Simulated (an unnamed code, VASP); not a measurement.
Two plane-wave programs on SiC

```
CELL_PARAMETERS angstrom
3.07756 0.00000 0.00000
-1.53878 2.66524 0.00000
0.00000 0.00000 10.07677
ATOMIC_POSITIONS crystal
Si 0.66667 0.33333 0.93784
Si 0.33333 0.66667 0.43784
Si 0.00000 0.00000 0.68789
Si 0.00000 0.00000 0.18789
C 0.66667 0.33333 0.74980
C 0.33333 0.66667 0.24980
C 0.00000 0.00000 0.50046
C 0.00000 0.00000 0.00046
```

Alike in both runs: functional r2SCAN; k mesh 12 × 12 × 4; occupations gaussian, width 0.02 eV; no spin polarisation.

The unnamed code relaxed the structure, and its values are those at the end. VASP's run is a single point on that final structure, the one shown.

|  | VASP | unnamed code |
| --- | --- | --- |
| version | VASP 6.6.1 | unnamed code |
| potentials or method | VASP PAW PBE potentials, release 64 (Si, C) | scalar-relativistic, plane waves, PAW |
| plane-wave cutoff (eV) | 520 | 500 |
| valence electrons in the cell | 32 | 32 |

```tsv
	VASP	unnamed code	unnamed code less VASP
gap on the k mesh at the Fermi level (eV)	2.61	2.60	-0.011
least direct gap on the mesh (eV)	3.79	3.78	-0.013
pressure (GPa)	-0.2	0.0	+0.19
```

VASP's potentials were made for PBE, not for r2SCAN.

Run times:

- unnamed code: 16 s of wall time on 8 threads of an Intel Xeon Platinum 8259CL (Skylake/Cascade Lake), started by `dft run input.yaml --threads 8 --pin off --max-ram 20480MiB --backend cpu --events-out ev --progress --plain --runs-dir out`.

Each run was timed once on a host shared with other jobs, which can slow it. The unnamed code's time covers its whole relaxation, of 4 steps. The unnamed code was a development build.
